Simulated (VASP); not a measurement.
A run of VASP 6.6.1:

File INCAR:

```
PREC = Accurate
ENCUT = 400
EDIFF = 1E-6
ISMEAR = 0
SIGMA = 0.1
LREAL = False
LASPH = True
NELM = 120
ALGO = Normal
ISIF = 2
LWAVE = False
LCHARG = True
LDIPOL = True
IDIPOL = 3
DIPOL = 0.5 0.5 0.500
GGA = PE
LELF = True
LVHAR = True
LVACPOTAV = True
NBANDS = 16
GGA_COMPAT = False
NELMDL = -8
```

The input KPOINTS:

```
Automatic mesh
0
Gamma
  3 3 1
```

File POSCAR:

```
Cs
1.0
    7.8995630000      0.0000000000      0.0000000000
   -3.9497810000      6.8412220000      0.0000000000
    0.0000000000      0.0000000000     14.0000000000
Cs
2
Direct
    0.3333333300      0.6666666700      0.5000000000
    0.6666666700      0.3333333300      0.5000000000
```

Potentials or basis: VASP PAW PBE potentials, release 64 (Cs_sv).

Run with:

```bash
$ cat potpaw_PBE.64/Cs_sv/POTCAR > POTCAR
$ mpirun -np 1 vasp_std > vasp.out
```

Hardware: 1 thread of Intel(R) Xeon(R) Processor (Emerald Rapids) (shared host).

Question: How long does it take, and how much memory?

Answer: Wall time 100 s on 1 thread of Intel(R) Xeon(R) Processor (Emerald Rapids), with other jobs on the host, peak memory 0.51 GiB. Counts: scf iterations 18, k points 3.
